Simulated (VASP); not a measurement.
# Ir3C in VASP: a series of runs

Runs on Ir3C. Level: PBE. Tasks: single point.

Everything below comes from runs of VASP 6.6.1. Logs are shortened: lines on timing, memory, paths and dates and some standing lists are left out, and cuts for length are marked.

## (1) The cell of the first run

The cell holds a slab with vacuum, 4 atoms: a = 2.737 Å, b = 2.737 Å, c = 19.188 Å, α = 90.00°, β = 90.00°, γ = 90.00°.

## (2) Single point, PBE

INCAR reads:

```
  PREC = Accurate
  ENCUT = 520
  EDIFF = 1E-6
  ISMEAR = 0
  SIGMA = 0.1
  LREAL = False
  LASPH = True
  NELM = 100
  ALGO = Normal
  ISIF = 2
  LWAVE = False
  LCHARG = False
  LDIPOL = True
  IDIPOL = 3
  DIPOL = 0.5 0.5 0.349
  GGA = PE
  NBANDS = 24
```

KPOINTS reads:

```
Automatic mesh
0
Gamma
  10 10 1
```

POSCAR reads:

```
Ir3C
1.0
    2.7367600872      0.0000000000      0.0000000000
    0.0000000000      2.7367600872      0.0000000000
    0.0000000000      0.0000000000     19.1883373414
Ir C
3 1
Direct
    0.5000000000      0.5000000000      0.2084599582
    0.0000000000      0.0000000000      0.3045662606
    0.5000000000      0.5000000000      0.4006776202
    0.5000000000      0.8333333333      0.4807904208
```

Potentials or basis: VASP PAW PBE potentials, release 64 (Ir, C).

On the command line:

```bash
$ cat potpaw_PBE.64/Ir/POTCAR potpaw_PBE.64/C/POTCAR > POTCAR
$ mpirun -np 1 vasp_std > vasp.out
```

OUTCAR:

```text
PREC = Accurate
   ENCUT = 520
   EDIFF = 1E-6
   ISMEAR = 0
   LREAL = False
   LASPH = True
   NELM = 100
   ISIF = 2
   GGA = PE

 ion  position               nearest neighbor table
   1  0.500  0.500  0.208-   2 2.67   2 2.67   2 2.67   2 2.67
   2  0.000  0.000  0.305-   1 2.67   1 2.67   1 2.67   1 2.67   3 2.67   3 2.67   3 2.67   3 2.67

   3  0.500  0.500  0.401-   4 1.79   4 2.39   2 2.67   2 2.67   2 2.67   2 2.67
   4  0.500  0.833  0.481-   3 1.79   3 2.39

  LATTYP: Found a simple tetragonal cell.
 ALAT       =     2.7367600872
 C/A-ratio  =     7.0113333760

  Lattice vectors:

 A1 = (   2.7367600872,   0.0000000000,   0.0000000000)
 A2 = (   0.0000000000,   2.7367600872,   0.0000000000)
 A3 = (   0.0000000000,   0.0000000000,  19.1883373414)

Analysis of symmetry for initial positions (statically):
=====================================================================
 Subroutine PRICEL returns:
 Original cell was already a primitive cell.

 Routine SETGRP: Setting up the symmetry group for a
 simple tetragonal supercell.

 Subroutine GETGRP returns: Found  2 space group operations
 (whereof  2 operations were pure point group operations)
 out of a pool of 16 trial point group operations.

The static configuration has the point symmetry C_1h.

Analysis of symmetry for dynamics (positions and initial velocities):
=====================================================================
 Subroutine PRICEL returns:
 Original cell was already a primitive cell.

 Routine SETGRP: Setting up the symmetry group for a
 simple tetragonal supercell.

 Subroutine GETGRP returns: Found  2 space group operations
 (whereof  2 operations were pure point group operations)
 out of a pool of 16 trial point group operations.

The dynamic configuration has the point symmetry C_1h.

 Subroutine INISYM returns: Found  2 space group operations
 (whereof  2 operations are pure point group operations),
 and found     1 'primitive' translations

----------------------------------------------------------------------------------------

                                     Primitive cell

  volume of cell :     143.7179

  direct lattice vectors                    reciprocal lattice vectors
     2.736760087  0.000000000  0.000000000     0.365395566  0.000000000  0.000000000
     0.000000000  2.736760087  0.000000000     0.000000000  0.365395566  0.000000000
     0.000000000  0.000000000 19.188337341     0.000000000  0.000000000  0.052114990

  length of vectors
     2.736760087  2.736760087 19.188337341     0.365395566  0.365395566  0.052114990

  position of ions in fractional coordinates (direct lattice)
     0.500000000  0.500000000  0.208459958
     0.000000000  0.000000000  0.304566261
     0.500000000  0.500000000  0.400677620
     0.500000000  0.833333333  0.480790421

  ion indices of the primitive-cell ions
   primitive index   ion index
                 1           1
                 2           2
                 3           3
                 4           4

----------------------------------------------------------------------------------------

 KPOINTS: Automatic mesh

Automatic generation of k-mesh.
 Grid dimensions read from file:
 generate k-points for:   10   10    1

 Generating k-lattice:

  Cartesian coordinates                     Fractional coordinates (reciprocal lattice)
     0.036539557  0.000000000  0.000000000     0.100000000  0.000000000  0.000000000
     0.000000000  0.036539557  0.000000000     0.000000000  0.100000000  0.000000000
     0.000000000  0.000000000  0.052114990     0.000000000  0.000000000  1.000000000

  Length of vectors
     0.036539557  0.036539557  0.052114990

  Shift w.r.t. Gamma in fractional coordinates (k-lattice)
     0.000000000  0.000000000  0.000000000

 Subroutine IBZKPT returns following result:
 ===========================================

 Found     36 irreducible k-points:

 Following reciprocal coordinates:
            Coordinates               Weight
  0.000000  0.000000  0.000000      1.000000
  0.100000  0.000000  0.000000      2.000000
  0.000000  0.100000  0.000000      2.000000
  0.200000  0.000000  0.000000      2.000000
  0.000000  0.200000  0.000000      2.000000
  0.300000  0.000000  0.000000      2.000000
[... 16 lines left out ...]
 -0.200000  0.300000  0.000000      4.000000
  0.400000  0.200000  0.000000      4.000000
 [... further k-points ...]
   k-points           NKPTS =     36   k-points in BZ     NKDIM =     36   number of bands    NBANDS=     24
   number of dos      NEDOS =    301   number of ions     NIONS =      4
   total plane-waves  NPLWV =  57600
   dimension x,y,z NGX =    20 NGY =   20 NGZ =  144
   dimension x,y,z NGXF=    40 NGYF=   40 NGZF=  288
   ions per type =               3   1
   NGX,Y,Z   is equivalent  to a cutoff of  12.15, 12.15, 12.48 a.u.
   NGXF,Y,Z  is equivalent  to a cutoff of  24.30, 24.30, 24.95 a.u.
 SYSTEM =  unknown system
   PREC   = accura    normal or accurate (medium, high low for compatibility)
   ISTART =      0    job   : 0-new  1-cont  2-samecut
   ICHARG =      2    charge: 1-file 2-atom 10-const
   ISPIN  =      1    spin polarized calculation?
   LNONCOLLINEAR =      F non collinear calculations
   LSORBIT =      F    spin-orbit coupling
   LASPH  =      T    aspherical Exc in radial PAW
   ENCUT  =  520.0 eV  38.22 Ry    6.18 a.u.   5.09  5.09 35.68*2*pi/ulx,y,z
   NELM   =    100;   NELMIN=  2; NELMDL= -5     # of ELM steps
   EDIFF  = 0.1E-05   stopping-criterion for ELM
   LREAL  =      F    real-space projection
   EDIFFG = 0.1E-04   stopping-criterion for IOM
   NSW    =      0    number of steps for IOM
   IBRION =     -1    ionic relax: 0-MD 1-quasi-New 2-CG
   NFREE  =      0    steps in history (QN), initial steepest desc. (CG)
   ISIF   =      2    stress and relaxation
   ISYM   =      2    0-nonsym 1-usesym 2-fastsym
   POTIM  = 0.5000    time-step for ionic-motion
   TEBEG  =    0.0;   TEEND  =   0.0 temperature during run
   PSTRESS=    0.0 pullay stress
   NELECT =      31.0000    total number of electrons
   NUPDOWN=      -1.0000    fix difference up-down
   EMIN   =  10.00;   EMAX   =-10.00  energy-range for DOS
   EFERMI =   0.00;   METHOD = LEGACY
   ISMEAR =     0;   SIGMA  =   0.10  broadening in eV -4-tet -1-fermi 0-gaus
   EFERMI_NEDOS =   21; number of points for ismear=-14 and -15
   IALGO  =     38    algorithm
   IMIX   =      4    mixing-type and parameters
     AMIX     =   0.40;   BMIX     =  1.00
     AMIX_MAG =   1.60;   BMIX_MAG =  1.00
  volume/ion in A,a.u.               =      35.93       242.46
  Fermi-wavevector in a.u.,A,eV,Ry     =   0.981805  1.855342 13.115208  0.963941
  Thomas-Fermi vector in A             =   2.112839
   LORBIT       =      0    0 simple, 1 ext, 2 COOP (PROOUT), +10 PAW based schemes
   GGA     = PE    functional components
   LHFCALC =     F    Hartree Fock is set to
   AEXX    =    0.0000 exact exchange contribution
   IVDW    =     0    specifies the selected vdW correction
   LEPSILON=     F    determine dielectric tensor
   LRPA    =     F    only Hartree local field effects (RPA)
 non-spin polarized calculation
 Gauss-broadening in eV      SIGMA  =   0.10
  energy-cutoff  :      520.00
  volume of cell :      143.72
 maximum number of plane-waves:      3910
   NGX = 11   NGY = 11   NGZ = 71

 dipolmoment           0.000000      0.000000     -0.148532 electrons x Angstroem

 number of electron      30.9999996 magnetization

 dipolmoment           0.000000      0.000000      0.036973 electrons x Angstroem

 Free energy of the ion-electron system (eV)
  ---------------------------------------------------
  ext. energy  EPLUGINS =         0.00000000
  ---------------------------------------------------
  free energy    TOTEN  =       -30.37404393 eV

  energy without entropy =      -30.35980950  energy(sigma->0) =      -30.36692672

 E-fermi :  -0.5654     XC(G=0):  -5.7811

 val. band max:       -0.6421056145   @ k =  -0.1000   0.3000   0.0000
 cond. band min:      -0.5436697614   @ k =   0.4000   0.2000   0.0000
 fundamental gap:      0.0984358531
 Fermi energy:        -0.5653629029

 k-point     1 :       0.0000    0.0000    0.0000
  band No.  band energies     occupation
      1     -13.1055      2.00000
      2     -10.0798      2.00000
      3      -8.2718      2.00000
      4      -7.6772      2.00000
      5      -7.4815      2.00000
      6      -6.2437      2.00000
[... 16 lines left out ...]
     23       5.0529      0.00000
     24       5.8143      0.00000

 k-point     2 :       0.1000    0.0000    0.0000
  band No.  band energies     occupation
      1     -12.9714      2.00000
      2      -9.8567      2.00000
      3      -8.1216      2.00000
      4      -7.4464      2.00000
      5      -7.2794      2.00000
      6      -6.0785      2.00000
[... 16 lines left out ...]
     23       5.2812      0.00000
     24       6.0026      0.00000

 k-point     3 :       0.0000    0.1000    0.0000
  band No.  band energies     occupation
      1     -12.9451      2.00000
      2      -9.8935      2.00000
      3      -8.0444      2.00000
      4      -7.5376      2.00000
      5      -7.2900      2.00000
      6      -6.1288      2.00000
[... 16 lines left out ...]
     23       5.2747      0.00000
     24       6.0209      0.00000

 k-point     4 :       0.2000    0.0000    0.0000
  band No.  band energies     occupation
      1     -12.6127      2.00000
      2      -9.2843      2.00000
      3      -7.7994      2.00000
      4      -7.0683      2.00000
      5      -6.6748      2.00000
      6      -5.4470      2.00000
[... 16 lines left out ...]
     23       5.9471      0.00000
     24       6.5559      0.00000

 k-point     5 :       0.0000    0.2000    0.0000
  band No.  band energies     occupation
      1     -12.5460      2.00000
      2      -9.4315      2.00000
      3      -7.5849      2.00000
      4      -7.0977      2.00000
      5      -6.9825      2.00000
      6      -5.5720      2.00000
[... 16 lines left out ...]
     23       5.9301      0.00000
     24       6.6066      0.00000

 k-point     6 :       0.3000    0.0000    0.0000
  band No.  band energies     occupation
      1     -12.1404      2.00000
      2      -8.6696      2.00000
      3      -7.5105      2.00000
      4      -6.9439      2.00000
      5      -5.7921      2.00000
      6      -5.5703      2.00000
[... 16 lines left out ...]
     23       6.4598      0.00000
     24       6.9314      0.00000
[... 379 lines left out ...]
 k-point    21 :       0.2000    0.2000    0.0000
  band No.  band energies     occupation
      1     -12.1183      2.00000
      2      -8.5429      2.00000
      3      -6.9426      2.00000
      4      -6.4210      2.00000
      5      -6.2110      2.00000
      6      -5.8014      2.00000
[... 16 lines left out ...]
     23       6.7981      0.00000
     24       7.3423      0.00000

 k-point    22 :       0.3000    0.2000    0.0000
  band No.  band energies     occupation
      1     -11.6966      2.00000
      2      -7.8588      2.00000
      3      -6.8549      2.00000
      4      -6.4404      2.00000
      5      -6.1509      2.00000
      6      -5.6090      2.00000
[... 16 lines left out ...]
     23       7.5708      0.00000
     24       7.9414      0.00000

 k-point    23 :      -0.2000    0.3000    0.0000
  band No.  band energies     occupation
      1     -11.7468      2.00000
      2      -8.0524      2.00000
      3      -6.6891      2.00000
      4      -6.4863      2.00000
      5      -6.0121      2.00000
      6      -5.6601      2.00000
[... 16 lines left out ...]
     23       7.4349      0.00000
     24       8.0842      0.00000

 k-point    24 :       0.4000    0.2000    0.0000
  band No.  band energies     occupation
      1     -11.3059      2.00000
      2      -7.5320      2.00000
      3      -7.1378      2.00000
      4      -6.5643      2.00000
      5      -6.3103      2.00000
      6      -5.5864      2.00000
[... 16 lines left out ...]
     23       6.2226      0.00000
     24       8.2515      0.00000

 [... further k-points ...]

------------------------ aborting loop because EDIFF is reached ----------------------------------------

 vacuum level on the upper side and lower side of the slab       (xc-potential included)         0.425        -0.611

  FORCE on cell =-STRESS in cart. coord.  units (eV):
  Direction    XX          YY          ZZ          XY          YZ          ZX
  --------------------------------------------------------------------------------------
  -------------------------------------------------------------------------------------
  Total        2.0498619      1.5997092      4.9297880      0.0000000      3.3348990      0.0000000
  in kB       22.8520089     17.8336738     54.9576342      0.0000000     37.1776956      0.0000000
  external PRESSURE =      31.8811056 kB  Pullay stress =       0.0000000 kB

 VOLUME and BASIS-vectors are now :
 -----------------------------------------------------------------------------
  energy-cutoff  :      520.00
  volume of cell :      143.72
      direct lattice vectors                 reciprocal lattice vectors
     2.736760087  0.000000000  0.000000000     0.365395566  0.000000000  0.000000000
     0.000000000  2.736760087  0.000000000     0.000000000  0.365395566  0.000000000
     0.000000000  0.000000000 19.188337341     0.000000000  0.000000000  0.052114990

 POSITION                                       TOTAL-FORCE (eV/Angst)
 -----------------------------------------------------------------------------------
      1.36838      1.36838      4.00000         0.000000     -0.355284     -0.100393
      0.00000      0.00000      5.84412         0.000000     -0.420521     -2.118252
      1.36838      1.36838      7.68834         0.000000     -0.036160      1.775132
      1.36838      2.28063      9.22557         0.000000      0.811966      0.443513
 -----------------------------------------------------------------------------------
    total drift:                                0.000000      0.000281     -0.000097

  FREE ENERGIE OF THE ION-ELECTRON SYSTEM (eV)
  ---------------------------------------------------
  free  energy   TOTEN  =       -30.3740439294 eV

  energy  without entropy=      -30.3598095030  energy(sigma->0) =      -30.36692672

 vacuum level on the upper side and lower side of the slab         5.996         4.964
```

Wall time 5.7 min (1 thread of Intel Xeon 8259CL, shared host); peak memory 0.3 GiB.

Results:

| Quantity | Value |
| --- | --- |
| Free energy | -30.3740 eV |
| Largest force | 2.160 eV/Å |
| Band gap on the k mesh | zero (an odd number of electrons rules out a gap without spin polarisation) |

Forces in eV/Å, atoms in the order of the input:
```
Ir   0.000 -0.355 -0.100
Ir   0.000 -0.421 -2.118
Ir   0.000 -0.036  1.775
C    0.000  0.812  0.444
```

Caveat: spin-orbit coupling is left out, which moves the levels of the heavy elements.

## (3) Single point, PBE

INCAR reads:

```
SYSTEM = Ir3C
PREC = Accurate
ENCUT = 520
EDIFF = 1E-6
ISMEAR = 0
SIGMA = 0.1
LREAL = .False.
LASPH = .True.
NELM = 100
ALGO = Normal
ISIF = 2
LWAVE = .False.
LCHARG = .False.
LDIPOL = .True.
IDIPOL = 3
DIPOL = 0.5 0.5 0.351
GGA = PE
NBANDS = 24
```

KPOINTS reads:

```
Automatic mesh
0
Gamma
  10 10 1
  0 0 0
```

POSCAR: that of step 2 with these lines changed.

```diff
@@ -11,2 +11,2 @@
     0.5000000000      0.5000000000      0.4006776202
-    0.5000000000      0.8333333333      0.4807904208
+    0.5000000000      0.6666666667      0.4891125008
```

Potentials or basis: VASP PAW PBE potentials, release 64 (Ir, C).

On the command line:

```bash
$ cat potpaw_PBE.64/Ir/POTCAR potpaw_PBE.64/C/POTCAR > POTCAR
$ mpirun -np 1 vasp_std > vasp.out
```

Run time: 6.1 min. Hardware: 1 thread of Intel Xeon 8259CL, shared host; peak memory 0.3 GiB.

The run converged. Its results:

```yaml
Free_energy: -30.2720 eV
Largest_force: 1.879 eV/Å
Band_gap_on_the_k_mesh: zero (an odd number of electrons rules out a gap without spin polarisation)
```

Forces on the atoms (eV/Å):
```
Ir   0.000 -0.240 -0.101
Ir   0.000 -0.141 -1.874
Ir   0.000  0.217  1.373
C    0.000  0.164  0.602
```

Levels at points of the mesh, in eV from the Fermi level:
```
           k point  band 12  band 13  band 14  band 15  band 16  band 17  band 18  band 19  band 20  band 21
(0.00, 0.00, 0.00)    -1.97    -1.48    -1.12    -0.47    -0.05     0.47     0.56     0.87     1.75     3.25
(0.50, 0.00, 0.00)    -1.98    -1.96    -0.62    -0.53     0.45     0.50     1.73     1.78     2.98     3.05
(0.00, 0.50, 0.00)    -2.09    -1.59    -1.33    -0.25     0.39     0.53     1.29     2.12     2.68     3.70
(0.50, 0.50, 0.00)    -0.02     0.04     1.06     1.19     1.29     1.39     1.97     3.72     4.24     5.58
```

Caveat: spin-orbit coupling is left out, which moves the levels of the heavy elements.

(Continued in part 2 of 2.)

The gap in the log of VASP goes by the Fermi energy; the results here count the filled bands.